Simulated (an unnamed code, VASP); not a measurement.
One calculation of BiIr, two programs

File INCAR:

```
SYSTEM = BiIr
  PREC = Accurate
  ENCUT = 400
  EDIFF = 1E-8
  ISMEAR = -1
  SIGMA = 0.08
  LREAL = .FALSE.
  LASPH = .TRUE.
  NELM = 120
  ALGO = Normal
  ISIF = 2
  LWAVE = .FALSE.
  LCHARG = .FALSE.
  GGA = PE
  LEFG = .TRUE.
  NBANDS = 19
  GGA_COMPAT = .FALSE.
```

Contents of KPOINTS:

```
regular mesh
0
G
  6 6 6
  0 0 0
```

The input POSCAR:

```
BiIr
1.0
    0.0000000000      2.8125374703      2.8125374703
    2.8125374703      0.0000000000      2.8125374703
    2.8125374703      2.8125374703      0.0000000000
Ir Bi
1 1
Direct
    0.0000000000      0.0000000000      0.0000000000
    0.5000000000      0.5000000000      0.5000000000
```

Input for the unnamed code:

```yaml
crystal:
  lattice:
    - [0.0, 2.8125374703, 2.8125374703]
    - [2.8125374703, 0.0, 2.8125374703]
    - [2.8125374703, 2.8125374703, 0.0]
  atoms:
    - { symbol: Ir, position: [0.0, 0.0, 0.0] }
    - { symbol: Bi, position: [0.5, 0.5, 0.5] }
kpoints:
  mp_grid: { grid: [6, 6, 6] }
scf:
  occupations: { method: fermi_dirac, width: 0.08 }
hamiltonian:
  xc: pbe
  pseudopotentials: { kind: paw }
output:
  forces: true
  stress: true
  eigenvalues: true
  efg: { contact_densities: true }
```

Alike in both runs: task electric field gradients; functional PBE; k mesh 6 × 6 × 6; occupations fermi-dirac, width 0.08 eV; no spin polarisation.

|  | VASP | unnamed code |
| --- | --- | --- |
| version | VASP 6.6.1 | unnamed code |
| potentials or method | VASP PAW PBE potentials, release 64 (Ir, Bi_d) | PAW with the unnamed code's default frozen-core files, scalar-relativistic |
| plane-wave cutoff (eV) | 400 | 420 |
| valence electrons in the cell | 24 | 32 |

```csv
,VASP,unnamed code,unnamed code less VASP
pressure (GPa),0.3,0.2,-0.06
```

VASP's potentials hold 24 valence electrons a cell and the unnamed code's 32, so a difference there can come from the potentials and not from the codes.

Neither program's run includes spin-orbit coupling.
